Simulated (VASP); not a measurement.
A run of VASP 6.6.1 is set up as follows.

The input INCAR:

```
  ALGO = Normal
  EDIFF = 1E-6
  ENCUT = 600
  GGA = PE
  GGA_COMPAT = False
  ISIF = 2
  ISMEAR = 0
  LASPH = True
  LCHARG = False
  LREAL = False
  LWAVE = False
  NBANDS = 34
  NELM = 120
  PREC = Accurate
  SIGMA = 0.2
```

File KPOINTS:

```
k-points
0
Gamma
  3 3 5
```

Contents of POSCAR:

```
TaMo2C3
1.0
    2.6733406129     -4.6279636922      0.0064208471
    2.6733406129      4.6279636922      0.0064208471
   -0.0129010996      0.0000000000      2.8701772330
Ta Mo C
1 2 3
Direct
    0.0000000000      0.0000000000      0.0000000000
    0.6666759229      0.3333240771      0.0000000000
    0.3333240771      0.6666759229      0.0000000000
    0.0000000000      0.5000000000      0.5000000000
    0.5000000000      0.0000000000      0.5000000000
    0.5000000000      0.5000000000      0.5000000000
```

Potentials or basis: VASP PAW PBE potentials, release 64 (Ta_pv, Mo_sv, C).

Launch:

```console
$ cat potpaw_PBE.64/Ta_pv/POTCAR potpaw_PBE.64/Mo_sv/POTCAR potpaw_PBE.64/C/POTCAR > POTCAR
$ mpirun -np 1 vasp_std > vasp.out
```

Question: Estimate the pressure.

Answer: 0.0 GPa.

Question: Estimate the band gap on the k mesh.

Answer: Zero (an odd number of electrons rules out a gap without spin polarisation).

Stress tensor (GPa, compression positive):
```
-0.11  0.00  0.11
 0.00 -0.09  0.00
 0.11  0.00  0.13
```

Caveat: the k points lie up to 0.45 Å⁻¹ apart, too coarse for converged energies and pressures of a metal; spin-orbit coupling is left out, which moves the levels of the heavy elements; an odd number of electrons without spin polarisation forces a metal; a magnetic or distorted state may lie lower.

Cost: the PBE single point behind this (6 atoms in its input) took 56 s on one MPI rank of Intel Xeon 8481C. The host was shared with other jobs, which can slow a run.
